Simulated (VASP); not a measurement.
The system is Sn.

```
CELL_PARAMETERS angstrom
-2.94014 2.94014 1.59930
2.94014 -2.94014 1.59930
2.94014 2.94014 -1.59930
ATOMIC_POSITIONS crystal
Sn 0.00000 0.00000 0.00000
Sn 0.75000 0.25000 0.50000
```

| Property | Result |
| --- | --- |
| Program | VASP 6.6.1 |
| Task | relaxation of cell and atoms |
| Functional | RPBE |
| Dispersion | D3(BJ) |
| Potentials or basis | VASP PAW PBE potentials, release 64 (Sn_d) |
| Cutoff | 600 eV |
| k mesh | 9 × 9 × 9 |
| Occupations | fermi-dirac, width 0.05 eV |
| Spin | no spin polarisation |

At the start: pressure -13.8 GPa; volume 27.65 Å³/atom.

Task: Where does the relaxation end?

Result: Over 9 steps the energy falls by 314.5 meV/atom and the volume is 21.90 Å³/atom (-20.8 %); space group I4_1/amd (No. 141, to 0.1 Å) before and after.

Step by step:
| step | energy change (eV) | largest force (eV/Å) | pressure (GPa) | volume (Å³) |
| --- | --- | --- | --- | --- |
| 1 | 0.0000 | 0.0000 | -13.80 | 55.30 |
| 2 | -0.3425 | 0.0000 | 18.99 | 38.35 |
| 3 | -0.6264 | 0.0000 | -0.37 | 43.94 |
| 4 | -0.6266 | 0.0000 | 0.25 | 43.73 |
| 5 | -0.6289 | 0.0000 | 0.20 | 43.73 |
| 6 | -0.6289 | 0.0000 | 0.19 | 43.73 |
| 7 | -0.6289 | 0.0000 | 0.19 | 43.73 |
| 8 | -0.6289 | 0.0000 | -0.19 | 43.88 |
| 9 | -0.6289 | 0.0000 | 0.05 | 43.80 |

Final structure:
```
CELL_PARAMETERS angstrom
-2.73928 2.73928 1.45933
2.73928 -2.73928 1.45933
2.73928 2.73928 -1.45933
ATOMIC_POSITIONS crystal
Sn 0.00000 0.00000 0.00000
Sn 0.75000 0.25000 0.50000
```

Caveat: the volume moved by over 15 % at a fixed basis, so the end points are rough; the dispersion term is far too large for a dense solid, which distorts pressure and volume; the PAW data sets were made with another functional, which shifts forces and pressure a little.

Time and hardware: the RPBE+D3(BJ) cell relaxation behind this (2 atoms in its input) needed 2.6 min of wall time on one MPI rank of Intel Xeon 6975P-C (Granite Rapids). The command was `mpirun -np 1 vasp_std > vasp.out`. The host was shared, so the time is rough.
